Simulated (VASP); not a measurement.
Set up this calculation in VASP 6.6.1, as the native input.

```
Task                               : single point
Functional                         : PBEsol-based screened hybrid with 25 % exact exchange
Potentials or basis                : VASP PAW PBE potentials, release 64 (Ga_d)
Cutoff                             : 520 eV
k mesh                             : 4 × 4 × 5
Occupations                        : fermi-dirac, width 0.05 eV
Spin                               : no spin polarisation
Dipole correction                  : no
Grid for exact exchange (PRECFOCK) : Normal
Share of exact exchange            : 0.25
Further INCAR settings             : ALGO = Normal; EDIFF = 1e-07; NBANDS = 20
Screening parameter                : 0.207 1/Å
```

Ga:

```
CELL_PARAMETERS angstrom
4.24090 0.00000 0.00000
-2.12045 3.67272 0.00000
0.00000 0.00000 2.88432
ATOMIC_POSITIONS crystal
Ga 0.33333 0.66667 0.50000
Ga 0.66667 0.33333 0.50000
```

This isn't the form of Ga at room conditions, which is orthorhombic.

One way to write it, as run:

POSCAR

```
Ga
1.0
    4.2408970731      0.0000027514      0.0000000000
   -2.1204509194      3.6727232244      0.0000000000
    0.0000000000      0.0000000000      2.8843177311
Ga
2
Direct
    0.3333333333      0.6666666667      0.5000000000
    0.6666666667      0.3333333333      0.5000000000
```

INCAR.step1

```
SYSTEM = Ga
  ALGO = Normal
  EDIFF = 1E-5
  ENCUT = 520
  GGA = PE
  ISIF = 2
  ISMEAR = -1
  LASPH = .TRUE.
  LCHARG = .FALSE.
  LREAL = .FALSE.
  LWAVE = .TRUE.
  NBANDS = 20
  NELM = 80
  PREC = Accurate
  SIGMA = 0.05
```

INCAR.step2

```
SYSTEM = Ga
  AEXX = 0.25
  ALGO = Normal
  EDIFF = 1E-7
  ENCUT = 520
  GGA = PS
  HFSCREEN = 0.207
  ISIF = 2
  ISMEAR = -1
  ISTART = 1
  LASPH = .TRUE.
  LCHARG = .FALSE.
  LHFCALC = .TRUE.
  LREAL = .FALSE.
  LWAVE = .FALSE.
  NBANDS = 20
  NELM = 80
  PREC = Accurate
  PRECFOCK = Normal
  SIGMA = 0.05
```

KPOINTS

```
k-points
0
G
  4 4 5
  0 0 0
```

Potentials or basis: VASP PAW PBE potentials, release 64 (Ga_d).

The run is started by

```console
$ cat potpaw_PBE.64/Ga_d/POTCAR > POTCAR
$ cp INCAR.step1 INCAR
$ mpirun -np 1 vasp_std > vasp.out
$ cp INCAR.step2 INCAR
$ mpirun -np 1 vasp_std > vasp.out
```

It gave:

| Property | Result |
| --- | --- |
| Pressure | 0.1 GPa |
| Band gap on the k mesh | zero (bands 13 and 14 overlap by 3.07 eV) |

Caveat: the k points lie up to 0.44 Å⁻¹ apart, too coarse for converged energies and pressures of a metal; the PAW data sets were made with another functional, which shifts forces and pressure a little.

Run time: 22 min on 1 thread of Intel(R) Xeon(R) Platinum 8259CL CPU @ 2.50GHz (Skylake/Cascade Lake), on a shared host, peak memory 0.26 GiB.
